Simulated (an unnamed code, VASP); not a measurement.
BeSe3 in VASP and in the unnamed code

```
CELL_PARAMETERS angstrom
11.81485 0.00000 0.00000
-5.90743 10.23196 0.00000
0.00000 0.00000 2.56466
ATOMIC_POSITIONS crystal
Be 0.66667 0.33333 0.25000
Be 0.33333 0.66667 0.75000
Se 0.46851 0.23426 0.75000
Se 0.76574 0.23426 0.75000
Se 0.76574 0.53149 0.75000
Se 0.53149 0.76574 0.25000
Se 0.23426 0.76574 0.25000
Se 0.23426 0.46851 0.25000
```

Change from the starting cell: species swapped into the Nd3Cd type (P6_3/mmc, No. 194).

Alike in both runs: task relaxation of cell and atoms; functional PBE; k mesh 3 × 3 × 12; occupations gaussian, width 0.1 eV; no spin polarisation.

|  | VASP | unnamed code |
| --- | --- | --- |
| version | VASP 6.6.1 | unnamed code |
| potentials or method | VASP PAW PBE potentials, release 64 (Be, Se) | scalar-relativistic, plane waves, PAW |
| plane-wave cutoff (eV) | 600 | 420 |
| valence electrons in the cell | 40 | 100 |

```tsv
	VASP	unnamed code	unnamed code less VASP
gap on the k mesh at the Fermi level, each at its own relaxed structure (eV)	none	none	-
relaxed volume (Å³/atom)	38.78	38.75	-0.029
relaxed length of the cell vector where the two differ most in proportion (Å)	2.566	2.565	-0.0012
```

A gap of «none» marks a metal or a gap that the smearing closes. VASP's potentials hold 40 valence electrons a cell and the unnamed code's 100, so a difference there can come from the potentials and not from the codes.

Cost of the runs:

- unnamed code: 28 s of wall time on 1 thread of an Intel Xeon 6975P-C (Granite Rapids), started by `dft run input.yaml --threads 1 --pin off --max-ram 2560MiB --backend cpu --events-out ev --progress --plain --runs-dir out`.

Each run was timed once on a shared host, so it is rough. The unnamed code's time covers its whole relaxation, of 2 steps. The unnamed code was a development build. These times show the scale of the cost.
